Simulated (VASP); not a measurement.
Set up this calculation in VASP 6.6.1, as the native input.

| Property | Result |
| --- | --- |
| Task | relaxation of cell and atoms |
| Functional | PBE |
| Potentials or basis | VASP PAW PBE potentials, release 64 (Lu, Sc_sv) |
| Cutoff | 600 eV |
| k mesh | 6 × 6 × 6 |
| Occupations | gaussian, width 0.2 eV |
| Spin | no spin polarisation |
| Dipole correction | no |
| Further INCAR settings | ALGO = Normal; EDIFF = 1e-07; IBRION = 2; EDIFFG = -0.08; NSW = 36; ISIF = 3 |

The structure of LuSc lies in POSCAR:

```
LuSc
1.0
    0.0000000000      2.9442614000      2.9442614000
    2.9442614000      0.0000000000      2.9442614000
    2.9442614000      2.9442614000      0.0000000000
Lu Sc
1 1
Direct
    0.5000000000      0.5000000000      0.5000000000
    0.0000000000      0.0000000000      0.0000000000
```

The cell was generated, and may not be a known phase.

One way to write it, as run:

INCAR

```
ALGO     = Normal         # electronic algorithm
EDIFF    = 1E-7           # SCF threshold, eV
EDIFFG   = -0.08          # ionic threshold
ENCUT    = 600            # plane-wave cutoff, eV
GGA      = PE             # functional
GGA_COMPAT= False        
IBRION   = 2              # ionic algorithm
ISIF     = 3              # what is computed and relaxed
ISMEAR   = 0              # smearing method
LASPH    = True           # aspherical terms in the spheres
LCHARG   = False          # write CHGCAR
LREAL    = False          # projectors in reciprocal space
LWAVE    = False          # write WAVECAR
NELM     = 120            # most SCF steps
NELMIN   = 4            
NSW      = 36             # ionic steps
PREC     = Accurate       # precision mode
SIGMA    = 0.2            # smearing width, eV
```

KPOINTS

```
k-points
0
Gamma
  6 6 6
```

Potentials or basis: VASP PAW PBE potentials, release 64 (Lu, Sc_sv).

Run with:

```bash
$ cat potpaw_PBE.64/Lu/POTCAR potpaw_PBE.64/Sc_sv/POTCAR > POTCAR
$ mpirun -np 1 vasp_std > vasp.out
```

Results of the run:

```yaml
Relaxed_volume: 29.12 Å³/atom
Relaxed_cell: a = 4.351 Å, b = 4.351 Å, c = 4.351 Å, α = 60.00°, β = 60.00°, γ = 60.00°
Space_group_after_relaxing_to_0.1_Å: Fm-3m (No. 225)
Energy_gained_by_relaxing: 61.4 meV/atom
Ionic_steps: 2
Pressure_after_relaxing: 0.2 GPa
Band_gap_on_the_k_mesh: zero (bands 18 and 19 overlap by 1.34 eV)
```

Caveat: spin-orbit coupling is left out, which moves the levels of the heavy elements.

Run time: 65 s on 1 thread of Intel(R) Xeon(R) Processor (Emerald Rapids), on a shared host, peak memory 0.23 GiB.
